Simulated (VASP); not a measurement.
Write the native input for VASP 6.6.1 that does the following.

```
Task                   : single point
Functional             : PBE
Potentials or basis    : VASP PAW PBE potentials, release 64 (Lu, Al, N)
Cutoff                 : 600 eV
k mesh                 : 3 × 3 × 3
Occupations            : gaussian, width 0.15 eV
Spin                   : no spin polarisation
Dipole correction      : no
Further INCAR settings : ALGO = Normal; EDIFF = 1e-06; NBANDS = 59
```

The structure of Lu3AlN4 lies in POSCAR:

```
Lu3AlN4
1.0
   -2.3447653640      2.3447653640      4.5617895823
    2.3447653640     -2.3447653640      4.5617895823
    2.3447653640      2.3447653640     -4.5617895823
Lu Al N
3 1 4
Direct
    0.7500000000      0.2500000000      0.5000000000
    0.2500000000      0.7500000000      0.5000000000
    0.5000000000      0.5000000000      0.0000000000
    0.0000000000      0.0000000000      0.0000000000
    0.7678257935      0.7678257935      0.0000000000
    0.2321742065      0.2321742065      0.0000000000
    0.0000000000      0.5000000000      0.5000000000
    0.5000000000      0.0000000000      0.5000000000
```

One way to write it, as run:

INCAR

```
PREC = Accurate ; ENCUT = 600
EDIFF = 1E-6 ; ISMEAR = 0
SIGMA = 0.15 ; LREAL = F
LASPH = T ; NELM = 120
ALGO = Normal ; ISIF = 2
LWAVE = F ; LCHARG = F
GGA = PE ; NBANDS = 59
GGA_COMPAT = F
```

KPOINTS

```
regular mesh
0
Gamma
  3 3 3
```

Potentials or basis: VASP PAW PBE potentials, release 64 (Lu, Al, N).

Run with:

```console
$ cat potpaw_PBE.64/Lu/POTCAR potpaw_PBE.64/Al/POTCAR potpaw_PBE.64/N/POTCAR > POTCAR
$ mpirun -np 1 vasp_std > vasp.out
```

Results of the run:

- Pressure: 0.8 GPa
- Largest force: 0.005 eV/Å
- Band gap on the k mesh: 0.32 eV

Caveat: the k points lie up to 0.50 Å⁻¹ apart; semilocal functionals underestimate gaps, and a narrow one can read as zero; spin-orbit coupling is left out, which moves the levels of the heavy elements.

Run time: 2.1 min on 1 thread of Intel Xeon 8481C, on a shared host, peak memory 0.35 GiB.
